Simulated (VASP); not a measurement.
A run of VASP 6.6.1 is set up as follows.

INCAR

```
SYSTEM = Cr
PREC = Accurate
ENCUT = 520
EDIFF = 1E-6
ISMEAR = 0
SIGMA = 0.1
LREAL = .FALSE.
LASPH = .TRUE.
NELM = 60
ALGO = Fast
ISIF = 2
LWAVE = .FALSE.
LCHARG = .TRUE.
GGA = PE
LELF = .TRUE.
LVHAR = .TRUE.
NBANDS = 19
```

File KPOINTS:

```
Automatic mesh
0
G
  18 18 18
  0 0 0
```

Contents of POSCAR:

```
Cr
1.0
    2.7908734160      0.0000000000      0.0000000000
    0.0000000000      2.7908734160      0.0000000000
    0.0000000000      0.0000000000      2.8829180847
Cr
2
Direct
    0.0000000000      0.0000000000      0.0000000000
    0.5000000000      0.5000000000      0.5000000000
```

Potentials or basis: VASP PAW PBE potentials, release 64 (Cr_pv).

Run with:

```bash
$ cat potpaw_PBE.64/Cr_pv/POTCAR > POTCAR
$ mpirun -np 1 vasp_std > vasp.out
```

Question: Estimate the pressure.

Answer: 7.4 GPa.

Question: What does it give for the band gap on the k mesh?

Answer: Zero (band 12 reaches 12.77 eV, above the bottom of band 13 at 10.90 eV).

Stress tensor (GPa, compression positive):
```
11.37  0.00  0.00
 0.00 11.37  0.00
 0.00  0.00 -0.56
```

Caveat: the cell differs from its parent crystal (biaxial strain in the a-b plane: -2.0 %, then relaxed in part); the run has no spin polarisation. Spin polarisation is off, so any magnetic state and its effect on volume and gap are missing.

Timing: the PBE single point behind this (2 atoms in its input) took 2.1 min of wall time on one MPI rank of Intel Xeon Platinum 8488C (Sapphire Rapids). The host was shared with other jobs, which can slow a run.
